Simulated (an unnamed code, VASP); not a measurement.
**TiIn2H6 in VASP and in the unnamed code**

```
Ti In H
1.0
     0.00000    4.27511    4.27511
     4.27511    0.00000    4.27511
     4.27511    4.27511    0.00000
Ti In H
1 2 6
Direct
  0.00000 0.00000 0.00000
  0.25000 0.25000 0.25000
  0.75000 0.75000 0.75000
  0.75643 0.24357 0.24357
  0.24357 0.75643 0.24357
  0.24357 0.24357 0.75643
  0.24357 0.75643 0.75643
  0.75643 0.24357 0.75643
  0.75643 0.75643 0.24357
```

Alike in both runs: task relaxation of cell and atoms; functional PBE; k mesh 4 × 4 × 4; occupations gaussian, width 0.1 eV; no spin polarisation.

|  | VASP | unnamed code |
| --- | --- | --- |
| version | VASP 6.6.1 | unnamed code |
| potentials or method | VASP PAW PBE potentials, release 64 (Ti_sv, In_d, H), cutoff 600 eV | scalar-relativistic, plane waves, PAW |
| valence electrons in the cell | 44 | 44 |

|  | VASP | unnamed code | unnamed code less VASP |
| --- | --- | --- | --- |
| gap on the k mesh at the Fermi level, each at its own relaxed structure (eV) | none | none | - |
| relaxed volume (Å³/atom) | 10.33 | 10.27 | -0.064 |
| relaxed length of the cell vector where the two differ most in proportion (Å) | 5.085 | 5.075 | -0.0105 |

A gap of «none» marks a metal or a gap that the smearing closes.

Noted on VASP's run: the volume moved by over 15 %.

How long it took:

|  | VASP | unnamed code |
| --- | --- | --- |
| wall time | not given | 10 s |
| run on | 1 core | 1 thread |
| processor | Intel Xeon Platinum 8375C (Ice Lake) | Intel Xeon 6975P-C (Granite Rapids) |
| launch command | `mpirun -np 1 vasp_std > vasp.out` | `dft run input.yaml --threads 1 --pin off --max-ram 2048MiB --backend cpu --events-out ev --progress --plain --runs-dir out` |

Each time is that of a single run on a host shared with other jobs, which can slow it. The unnamed code's time covers its whole relaxation, of 7 steps. The unnamed code was a development build. These times show the scale of the cost.
